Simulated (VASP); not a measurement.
## Si4IrPt2: single point with PBE

Crystal: Si4IrPt2.

```
Si Ir Pt
1.0
     5.77714    0.00000    0.00000
     0.00000    5.77714    0.00000
     0.00000    0.00000    3.31526
Si Ir Pt
4 1 2
Direct
  0.28878 0.71122 0.00000
  0.28878 0.28878 0.00000
  0.71122 0.71122 0.00000
  0.71122 0.28878 0.00000
  0.00000 0.00000 0.00000
  0.00000 0.50000 0.50000
  0.50000 0.00000 0.50000
```

The cell was generated, and may not be a known phase.

| Item | Value |
| --- | --- |
| Program | VASP 6.6.1 |
| Task | single point |
| Functional | PBE |
| Potentials or basis | VASP PAW PBE potentials, release 64 (Si, Ir, Pt) |
| Cutoff | 500 eV |
| k mesh | 3 × 3 × 5 |
| Occupations | gaussian, width 0.2 eV |
| Spin | no spin polarisation |
| Dipole correction | no |
| Further INCAR settings | ALGO = Normal; EDIFF = 1e-06; NBANDS = 32 |

```json
{"Pressure": "0.1 GPa", "Largest force": "0.008 eV/Å", "Band gap on the k mesh": "zero (an odd number of electrons rules out a gap without spin polarisation)"}
```

Forces on the atoms (eV/Å):
```
Si  -0.006  0.006  0.000
Si  -0.006 -0.006  0.000
Si   0.006  0.006  0.000
Si   0.006 -0.006  0.000
Ir   0.000  0.000  0.000
Pt   0.000  0.000  0.000
Pt   0.000  0.000  0.000
```

Stress tensor (GPa, compression positive):
```
 0.29  0.00  0.00
 0.00  0.29  0.00
 0.00  0.00 -0.18
```

Levels at points of the mesh, in eV from the Fermi level:
```csv
k point,band 18,band 19,band 20,band 21,band 22,band 23,band 24,band 25,band 26,band 27
"(0.00, 0.00, 0.00)",-3.15,-2.18,-1.16,-1.16,-0.80,0.06,0.72,1.97,3.88,3.88
```

It took 54 s on 1 thread of Intel Xeon 8481C, with other jobs on the host, peak memory 0.21 GiB.

Caveat: the k points lie up to 0.38 Å⁻¹ apart, too coarse for converged energies and pressures of a metal; spin-orbit coupling is left out, which moves the levels of the heavy elements; an odd number of electrons without spin polarisation forces a metal; a magnetic or distorted state may lie lower.
